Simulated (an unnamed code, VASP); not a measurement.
# Two plane-wave programs on YbH3

```
Yb H
1.0
     0.00000    2.51204    2.51204
     2.51204    0.00000    2.51204
     2.51204    2.51204    0.00000
Yb H
1 3
Direct
  0.00000 0.00000 0.00000
  0.75000 0.75000 0.75000
  0.25000 0.25000 0.25000
  0.50000 0.50000 0.50000
```

Alike in both runs: functional r2SCAN; dispersion rVV10; k mesh 8 × 8 × 8; no spin polarisation.

The unnamed code relaxed the structure, and its values are those at the end. VASP's run is a single point on that final structure, the one shown.

|  | VASP | unnamed code |
| --- | --- | --- |
| version | VASP 6.6.1 | unnamed code |
| potentials or method | VASP PAW PBE potentials, release 64 (Yb, H), cutoff 800 eV | plane waves, PAW |
| occupations | methfessel-paxton of order 1, width 0.15 eV | cold, width 0.15 eV |
| valence electrons in the cell | 27 | 27 |

The unnamed code gave:

```
pressure (GPa) : 0.0
```

Which values does VASP return?

Pressure (GPa): 0.5.

VASP's potentials were made for PBE, not for r2SCAN. The unnamed code's warnings: stress scf threshold loose.

Neither program's run includes spin-orbit coupling.
